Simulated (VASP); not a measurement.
# Co: single point with BLYP

Co:

```
CELL_PARAMETERS angstrom
0.00000 2.53436 2.53436
2.53436 0.00000 2.53436
2.53436 2.53436 0.00000
ATOMIC_POSITIONS crystal
Co 0.12500 0.12500 0.12500
Co 0.87500 0.87500 0.87500
```

This cell differs from its parent crystal: volume scaled by 1.04.

```
Program             : VASP 6.6.1
Task                : single point
Functional          : BLYP
Potentials or basis : VASP PAW PBE potentials, release 64 (Co)
Cutoff              : 520 eV
k mesh              : 12 × 12 × 12
Occupations         : fermi-dirac, width 0.1 eV
Spin                : no spin polarisation
```

```
Pressure               : -4.3 GPa
Band gap on the k mesh : zero (band 9 reaches 6.21 eV, above the bottom of band 10 at 5.56 eV)
```

Levels at points of the mesh, in eV from the Fermi level:
```csv
k point,band 7,band 8,band 9,band 10,band 11,band 12
"(0.00, 0.00, 0.00)",-0.92,-0.92,-0.92,0.24,0.24,12.49
"(0.50, 0.00, 0.00)",-1.12,-0.53,-0.53,0.07,0.07,1.31
"(0.50, 0.50, 0.00)",-1.17,-1.17,0.22,0.22,1.76,1.76
```

It took 25 s on 1 thread of Intel Xeon 6975P-C, on a shared host, peak memory 0.17 GiB.

Caveat: the PAW data sets were made with another functional, which shifts forces and pressure a little; the run has no spin polarisation. Spin polarisation is off, so any magnetic state and its effect on volume and gap are missing.
